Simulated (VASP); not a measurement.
# RbTlS (I4mm) in VASP: single point with PBE

Aim: the single point of RbTlS with PBE.

Program: VASP 6.6.1. These are calculated values, not measurements. Logs are shortened: lines on timing, memory, paths and dates and some standing lists are left out, and cuts for length are marked.

**1. The cell of the first run**

It takes space group I4mm (No. 107, tetragonal). The conventional cell has a = 3.876 Å, b = 3.876 Å, c = 12.787 Å, α = 90.00°, β = 90.00°, γ = 90.00°. Within 4.5 Å of Rb (site symmetry 4mm) lie 5 S at 3.42 to 4.35 Å and 5 Tl at 3.44 to 4.03 Å and 4 Rb at 3.88 Å. Tl (site symmetry 4mm) has 4 S at 3.07 Å and 5 Rb at 3.44 to 4.03 Å and 4 Tl at 3.88 Å within 4.1 Å. Within 4.0 Å of S (site symmetry 4mm) lie 4 Tl at 3.07 Å and 4 Rb at 3.42 Å and 4 S at 3.88 Å.

The cell was generated, and may not be a known phase.

**2. Single point, PBE**

Input file INCAR:

```
ALGO     = Normal         # electronic algorithm
EDIFF    = 1E-6           # SCF threshold, eV
ENCUT    = 500            # plane-wave cutoff, eV
GGA      = PE             # functional
GGA_COMPAT= F            
ISIF     = 2              # what is computed and relaxed
ISMEAR   = 0              # smearing method
LASPH    = T              # aspherical terms in the spheres
LCHARG   = F              # write CHGCAR
LREAL    = F              # projectors in reciprocal space
LWAVE    = F              # write WAVECAR
NBANDS   = 21             # bands
NELM     = 120            # most SCF steps
PREC     = Accurate       # precision mode
SIGMA    = 0.15           # smearing width, eV
```

Input file KPOINTS:

```
k-points
0
Gamma
  5 5 5
```

Input file POSCAR:

```
RbTlS
1.0
   -1.9382373662      1.9382373662      6.3933833193
    1.9382373662     -1.9382373662      6.3933833193
    1.9382373662      1.9382373662     -6.3933833193
Rb Tl S
1 1 1
Direct
    0.3570768892      0.3570768892      0.0000000000
    0.6257839393      0.6257839393      0.0000000000
    0.0171391616      0.0171391616      0.0000000000
```

Potentials or basis: VASP PAW PBE potentials, release 64 (Rb_sv, Tl_d, S).

The run is started by

```bash
$ cat potpaw_PBE.64/Rb_sv/POTCAR potpaw_PBE.64/Tl_d/POTCAR potpaw_PBE.64/S/POTCAR > POTCAR
$ mpirun -np 1 vasp_std > vasp.out
```

OUTCAR:

```text
EDIFF = 1E-6
   ENCUT = 500
   GGA = PE
   ISIF = 2
   ISMEAR = 0
   LASPH = T
   LREAL = F
   NELM = 120
   PREC = Accurate

 ion  position               nearest neighbor table
   1  0.357  0.357  0.000-   3 3.42   3 3.42   3 3.42   3 3.42   2 3.44   2 4.03   2 4.03   2 4.03
                             2 4.03
   2  0.626  0.626  0.000-   3 3.07   3 3.07   3 3.07   3 3.07   1 3.44   1 4.03   1 4.03   1 4.03
                             1 4.03
   3  0.017  0.017  0.000-   2 3.07   2 3.07   2 3.07   2 3.07   1 3.42   1 3.42   1 3.42   1 3.42

  LATTYP: Found a body centered tetragonal cell.
 ALAT       =     3.8764747324
 C/A-ratio  =     3.2985553941

  Lattice vectors:

 A1 = (  -1.9382373662,   1.9382373662,   6.3933833193)
 A2 = (   1.9382373662,  -1.9382373662,   6.3933833193)
 A3 = (   1.9382373662,   1.9382373662,  -6.3933833193)

Analysis of symmetry for initial positions (statically):
=====================================================================
 Subroutine PRICEL returns:
 Original cell was already a primitive cell.

 Routine SETGRP: Setting up the symmetry group for a
 body centered tetragonal supercell.

 Subroutine GETGRP returns: Found  8 space group operations
 (whereof  8 operations were pure point group operations)
 out of a pool of 16 trial point group operations.

The static configuration has the point symmetry C_4v.

Analysis of symmetry for dynamics (positions and initial velocities):
=====================================================================
 Subroutine PRICEL returns:
 Original cell was already a primitive cell.

 Routine SETGRP: Setting up the symmetry group for a
 body centered tetragonal supercell.

 Subroutine GETGRP returns: Found  8 space group operations
 (whereof  8 operations were pure point group operations)
 out of a pool of 16 trial point group operations.

The dynamic configuration has the point symmetry C_4v.

 Subroutine INISYM returns: Found  8 space group operations
 (whereof  8 operations are pure point group operations),
 and found     1 'primitive' translations

----------------------------------------------------------------------------------------

                                     Primitive cell

  volume of cell :      96.0737

  direct lattice vectors                    reciprocal lattice vectors
    -1.938237366  1.938237366  6.393383319     0.000000000  0.257966340  0.078205854
     1.938237366 -1.938237366  6.393383319     0.257966340  0.000000000  0.078205854
     1.938237366  1.938237366 -6.393383319     0.257966340  0.257966340  0.000000000

  length of vectors
     6.956211501  6.956211501  6.956211501     0.269560361  0.269560361  0.364819497

  position of ions in fractional coordinates (direct lattice)
     0.357076889  0.357076889  0.000000000
     0.625783939  0.625783939  0.000000000
     0.017139162  0.017139162  0.000000000

  ion indices of the primitive-cell ions
   primitive index   ion index
                 1           1
                 2           2
                 3           3

----------------------------------------------------------------------------------------

 KPOINTS: k-points

Automatic generation of k-mesh.
 Grid dimensions read from file:
 generate k-points for:    5    5    5

 Generating k-lattice:

  Cartesian coordinates                     Fractional coordinates (reciprocal lattice)
     0.000000000  0.051593268  0.015641171     0.200000000  0.000000000 -0.000000000
     0.051593268  0.000000000  0.015641171     0.000000000  0.200000000 -0.000000000
     0.051593268  0.051593268  0.000000000     0.000000000  0.000000000  0.200000000

  Length of vectors
     0.053912072  0.053912072  0.072963899

  Shift w.r.t. Gamma in fractional coordinates (k-lattice)
     0.000000000  0.000000000  0.000000000

 Subroutine IBZKPT returns following result:
 ===========================================

 Found     18 irreducible k-points:

 Following reciprocal coordinates:
            Coordinates               Weight
  0.000000  0.000000  0.000000      1.000000
  0.200000 -0.000000  0.000000      8.000000
  0.400000  0.000000  0.000000      8.000000
  0.200000  0.200000  0.000000      8.000000
  0.400000  0.200000  0.000000     16.000000
 -0.400000  0.200000  0.000000     16.000000
[... 10 lines left out ...]
 -0.400000  0.400000  0.400000      4.000000
 -0.400000 -0.400000  0.400000      2.000000
   k-points           NKPTS =     18   k-points in BZ     NKDIM =     18   number of bands    NBANDS=     21
   number of dos      NEDOS =    301   number of ions     NIONS =      3
   total plane-waves  NPLWV = 157464
   dimension x,y,z NGX =    54 NGY =   54 NGZ =   54
   dimension x,y,z NGXF=   108 NGYF=  108 NGZF=  108
   ions per type =               1   1   1
   NGX,Y,Z   is equivalent  to a cutoff of  12.91, 12.91, 12.91 a.u.
   NGXF,Y,Z  is equivalent  to a cutoff of  25.81, 25.81, 25.81 a.u.
 SYSTEM =  unknown system
   PREC   = accura    normal or accurate (medium, high low for compatibility)
   ISTART =      0    job   : 0-new  1-cont  2-samecut
   ICHARG =      2    charge: 1-file 2-atom 10-const
   ISPIN  =      1    spin polarized calculation?
   LNONCOLLINEAR =      F non collinear calculations
   LSORBIT =      F    spin-orbit coupling
   LASPH  =      T    aspherical Exc in radial PAW
   ENCUT  =  500.0 eV  36.75 Ry    6.06 a.u.  12.68 12.68 12.68*2*pi/ulx,y,z
   NELM   =    120;   NELMIN=  2; NELMDL= -5     # of ELM steps
   EDIFF  = 0.1E-05   stopping-criterion for ELM
   LREAL  =      F    real-space projection
   EDIFFG = 0.1E-04   stopping-criterion for IOM
   NSW    =      0    number of steps for IOM
   IBRION =     -1    ionic relax: 0-MD 1-quasi-New 2-CG
   NFREE  =      0    steps in history (QN), initial steepest desc. (CG)
   ISIF   =      2    stress and relaxation
   ISYM   =      2    0-nonsym 1-usesym 2-fastsym
   POTIM  = 0.5000    time-step for ionic-motion
   TEBEG  =    0.0;   TEEND  =   0.0 temperature during run
   PSTRESS=    0.0 pullay stress
   NELECT =      28.0000    total number of electrons
   NUPDOWN=      -1.0000    fix difference up-down
   EMIN   =  10.00;   EMAX   =-10.00  energy-range for DOS
   EFERMI =   0.00;   METHOD = LEGACY
   ISMEAR =     0;   SIGMA  =   0.15  broadening in eV -4-tet -1-fermi 0-gaus
   EFERMI_NEDOS =   21; number of points for ismear=-14 and -15
   IALGO  =     38    algorithm
   IMIX   =      4    mixing-type and parameters
     AMIX     =   0.40;   BMIX     =  1.00
     AMIX_MAG =   1.60;   BMIX_MAG =  1.00
  volume/ion in A,a.u.               =      32.02       216.11
  Fermi-wavevector in a.u.,A,eV,Ry     =   1.085407  2.051122 16.029138  1.178108
  Thomas-Fermi vector in A             =   2.221520
   LORBIT       =      0    0 simple, 1 ext, 2 COOP (PROOUT), +10 PAW based schemes
   GGA     = PE    functional components
   LHFCALC =     F    Hartree Fock is set to
   AEXX    =    0.0000 exact exchange contribution
   IVDW    =     0    specifies the selected vdW correction
   LEPSILON=     F    determine dielectric tensor
   LRPA    =     F    only Hartree local field effects (RPA)
 non-spin polarized calculation
 Gauss-broadening in eV      SIGMA  =   0.15
  energy-cutoff  :      500.00
  volume of cell :       96.07
 maximum number of plane-waves:      2461
 NGX is ok and might be reduce to    54

 number of electron      28.0000001 magnetization

 Free energy of the ion-electron system (eV)
  ---------------------------------------------------
  ext. energy  EPLUGINS =         0.00000000
  ---------------------------------------------------
  free energy    TOTEN  =        -9.05437269 eV

  energy without entropy =       -9.05437269  energy(sigma->0) =       -9.05437269

 E-fermi :   3.1011     XC(G=0):  -8.5526

 val. band max:        2.5130538362   @ k =  -0.2000   0.2000   0.2000
 cond. band min:       3.6469633205   @ k =  -0.4000  -0.4000   0.4000
 fundamental gap:      1.1339094843
 Fermi energy:         3.1010688563

 k-point     1 :       0.0000    0.0000    0.0000
  band No.  band energies     occupation
      1     -24.5340      2.00000
      2      -9.1336      2.00000
      3      -8.4533      2.00000
      4      -8.4333      2.00000
      5      -8.4333      2.00000
      6      -8.1037      2.00000
[... 13 lines left out ...]
     20       9.2573      0.00000
     21       9.7986      0.00000

 k-point     2 :       0.2000   -0.0000    0.0000
  band No.  band energies     occupation
      1     -24.5204      2.00000
      2      -9.1071      2.00000
      3      -8.6619      2.00000
      4      -8.4090      2.00000
      5      -8.3406      2.00000
      6      -8.0676      2.00000
[... 13 lines left out ...]
     20       9.7541      0.00000
     21      10.7003      0.00000

 k-point     3 :       0.4000    0.0000    0.0000
  band No.  band energies     occupation
      1     -24.4982      2.00000
      2      -9.1824      2.00000
      3      -8.7320      2.00000
      4      -8.3696      2.00000
      5      -8.3663      2.00000
      6      -8.0778      2.00000
[... 13 lines left out ...]
     20       9.6479      0.00000
     21       9.8979      0.00000
[... 313 lines left out ...]
 k-point    17 :      -0.4000    0.4000    0.4000
  band No.  band energies     occupation
      1     -24.5202      2.00000
      2      -9.1670      2.00000
      3      -8.6786      2.00000
      4      -8.3945      2.00000
      5      -8.3414      2.00000
      6      -8.0811      2.00000
[... 13 lines left out ...]
     20       9.4441      0.00000
     21      10.4138      0.00000

 k-point    18 :      -0.4000   -0.4000    0.4000
  band No.  band energies     occupation
      1     -24.5338      2.00000
      2      -9.2706      2.00000
      3      -8.4150      2.00000
      4      -8.4150      2.00000
      5      -8.3936      2.00000
      6      -8.1038      2.00000
[... 13 lines left out ...]
     20      10.3912      0.00000
     21      11.2573      0.00000

------------------------ aborting loop because EDIFF is reached ----------------------------------------

  FORCE on cell =-STRESS in cart. coord.  units (eV):
  Direction    XX          YY          ZZ          XY          YZ          ZX
  --------------------------------------------------------------------------------------
  -------------------------------------------------------------------------------------
  Total       -0.1459993     -0.1459993     -0.1856925      0.0000000      0.0000000      0.0000000
  in kB       -2.4347630     -2.4347630     -3.0967089      0.0000000      0.0000000      0.0000000
  external PRESSURE =      -2.6554117 kB  Pullay stress =       0.0000000 kB

 VOLUME and BASIS-vectors are now :
 -----------------------------------------------------------------------------
  energy-cutoff  :      500.00
  volume of cell :       96.07
      direct lattice vectors                 reciprocal lattice vectors
    -1.938237366  1.938237366  6.393383319     0.000000000  0.257966340  0.078205854
     1.938237366 -1.938237366  6.393383319     0.257966340  0.000000000  0.078205854
     1.938237366  1.938237366 -6.393383319     0.257966340  0.257966340  0.000000000

 POSITION                                       TOTAL-FORCE (eV/Angst)
 -----------------------------------------------------------------------------------
      0.00000      0.00000      4.56586         0.000000      0.000000     -0.032503
      0.00000      0.00000      8.00175        -0.000000     -0.000000      0.010967
      0.00000      0.00000      0.21915        -0.000000     -0.000000      0.021536
 -----------------------------------------------------------------------------------
    total drift:                               -0.000000     -0.000000      0.000332

  FREE ENERGIE OF THE ION-ELECTRON SYSTEM (eV)
  ---------------------------------------------------
  free  energy   TOTEN  =        -9.0543726926 eV

  energy  without entropy=       -9.0543726877  energy(sigma->0) =       -9.05437269
```

Wall time 2.2 min (1 thread of Intel Xeon 8481C, shared host); peak memory 0.4 GiB.

What came out:

* Free energy: -9.0544 eV
* Pressure: -0.3 GPa
* Largest force: 0.033 eV/Å
* Band gap on the k mesh: 1.13 eV (least direct gap 1.58 eV)

Forces in eV/Å, atoms in the order of the input:
```
Rb   0.000  0.000 -0.033
Tl   0.000  0.000  0.011
S    0.000  0.000  0.022
```

Levels at points of the mesh, in eV from the valence-band top:
| k point | band 11 | band 12 | band 13 | band 14 | band 15 | band 16 | band 17 | band 18 |
| --- | --- | --- | --- | --- | --- | --- | --- | --- |
| (0.00, 0.00, 0.00) | -5.22 | -1.10 | -0.48 | -0.48 | 1.76 | 4.35 | 4.97 | 6.17 |

Caveat: spin-orbit coupling is left out, which moves the levels of the heavy elements. A k mesh can miss the band edges.
